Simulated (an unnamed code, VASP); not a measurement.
# Te2Mo in VASP and in the unnamed code

```xyz
6
Lattice="6.2756 0.0000 0.0000 0.0000 3.4334 0.0000 -0.0846 0.0000 35.6870" Properties=species:S:1:pos:R:3 pbc="T T T"
Te    2.6481    2.5750   19.2961
Te    3.5430    0.8583   16.3909
Te    5.7318    0.8583   19.8608
Te    0.4592    2.5750   15.8262
Mo    1.0960    0.8583   17.7530
Mo    5.0951    2.5750   17.9339
```

Alike in both runs: task single point; functional PBE; k mesh 4 × 8 × 1; occupations fermi-dirac, width 0.05 eV; no spin polarisation.

```csv
,VASP,unnamed code
version,VASP 6.6.1,unnamed code
potentials or method,"VASP PAW PBE potentials, release 64 (Te, Mo_sv)",PseudoDojo standard (PBE files)
plane-wave cutoff (eV),520,1120
valence electrons in the cell,52,92
```

VASP gave:

```
gap on the k mesh at the Fermi level (eV) : none
rms of the force components (eV/Å)        : 0.373
```

Estimate the unnamed code's values.

gap on the k mesh at the Fermi level (eV): none; rms of the force components (eV/Å): 0.371.

Atom by atom the forces differ by 0.005 eV/Å (rms over components). A gap of «none» marks a metal or a gap that the smearing closes. VASP's potentials hold 52 valence electrons a cell and the unnamed code's 92, so a difference there can come from the potentials and not from the codes.

Spin-orbit coupling is off throughout.

Time and hardware:

|  | VASP | unnamed code |
| --- | --- | --- |
| wall time | not given | 127 s |
| run on | 1 core | 2 threads |
| processor | Intel Xeon 6975P-C (Granite Rapids) | Arm Neoverse V1 |
| launch command | `mpirun -np 1 vasp_std > vasp.out` | `dft run input.yaml --threads 2 --pin off --max-ram 5120MiB --backend cpu --events-out ev --progress --plain --runs-dir out` |

Each run was timed once on a shared host, so it is rough. A run may also have computed things that aren't shown. The unnamed code was a development build.
